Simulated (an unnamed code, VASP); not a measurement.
## Fe in VASP and in the unnamed code

File POSCAR:

```
Fe
1.0
   -2.7713821004      2.7703487330      1.1845138354
    2.7703487330     -2.7713821004      1.1845138354
    1.4791766833      1.4791766833     -1.1864064497
Fe
2
Direct
    0.9999810409      0.0000189591      1.0000000000
    0.7500189591      0.2499810409      0.5000000000
```

File INCAR.step1:

```
SYSTEM = Fe
ALGO     = Normal         ! electronic algorithm
EDIFF    = 1E-4           ! SCF threshold, eV
ENCUT    = 520            ! plane-wave cutoff, eV
GGA      = PE             ! functional
ISMEAR   = -1             ! smearing method
LASPH    = .TRUE.         ! aspherical terms in the spheres
LCHARG   = .FALSE.        ! write CHGCAR
LREAL    = .FALSE.        ! projectors in reciprocal space
LWAVE    = .TRUE.         ! write WAVECAR
NBANDS   = 15             ! bands
NELM     = 80             ! most SCF steps
PREC     = Accurate       ! precision mode
SIGMA    = 0.1            ! smearing width, eV
```

INCAR.step2

```
SYSTEM = Fe
ALGO     = Normal         ! electronic algorithm
EDIFF    = 1E-6           ! SCF threshold, eV
ENCUT    = 520            ! plane-wave cutoff, eV
ISIF     = 2              ! what is computed and relaxed
ISMEAR   = -1             ! smearing method
ISTART   = 1            
LASPH    = .TRUE.         ! aspherical terms in the spheres
LCHARG   = .FALSE.        ! write CHGCAR
LMIXTAU  = .TRUE.       
LREAL    = .FALSE.        ! projectors in reciprocal space
LWAVE    = .FALSE.        ! write WAVECAR
METAGGA  = R2SCAN         ! meta-GGA
NBANDS   = 15             ! bands
NELM     = 80             ! most SCF steps
PREC     = Accurate       ! precision mode
SIGMA    = 0.1            ! smearing width, eV
```

The input KPOINTS:

```
k-points
0
G
  17 17 17
  0 0 0
```

Input for the unnamed code:

```yaml
crystal:
  lattice:
    - [-2.7713821004, 2.770348733, 1.1845138354]
    - [2.770348733, -2.7713821004, 1.1845138354]
    - [1.4791766833, 1.4791766833, -1.1864064497]
  atoms:
    - { symbol: Fe, position: [0.9999810409, 1.89591e-05, 1.0] }
    - { symbol: Fe, position: [0.7500189591, 0.2499810409, 0.5] }
hamiltonian:
  xc: r2scan
  pseudopotentials:
    kind: paw
    paw:
      Fe: "pseudopotentials/Fe.paw"
basis:
  ecutwfc: 500
  fft_grid_basis: typed
kpoints:
  mp_grid: { grid: [17, 17, 17], shift: [0, 0, 0] }
magnetization:
  spin_polarized: false
scf:
  occupations: { method: fermi_dirac, width: 0.1 }
  lower_state_search: "off"
output:
  stress: true
  write_density: true
  write_potential: true
  elf: true
  volumetric_format: npy
```

Alike in both runs: task single point; functional r2SCAN; k mesh 17 × 17 × 17; occupations fermi-dirac, width 0.1 eV; no spin polarisation.

|  | VASP | unnamed code |
| --- | --- | --- |
| version | VASP 6.6.1 | unnamed code |
| potentials or method | VASP PAW PBE potentials, release 64 (Fe), cutoff 520 eV | plane waves (500 eV) with PAW, scalar-relativistic |
| valence electrons in the cell | 16 | 32 |

```csv
,VASP,unnamed code,unnamed code less VASP
pressure (GPa),14.0,13.5,-0.49
"traceless stress, the component that is largest in VASP (GPa)",-0.38,-0.44,-0.062
```

VASP's potentials were made for PBE, not for r2SCAN. VASP's potentials hold 16 valence electrons a cell and the unnamed code's 32, so a difference there can come from the potentials and not from the codes.

Cost of the runs:

- unnamed code: 151 s of wall time on 1 thread of an Intel Xeon Platinum 8259CL (Skylake/Cascade Lake), started by `dft run input.yaml --threads 1 --pin off --max-ram 3584MiB --backend cpu --events-out ev --progress --plain --runs-dir out`.

Each run was timed once on a shared host, so it is rough. A run may also have computed things that aren't shown. The unnamed code was a development build.
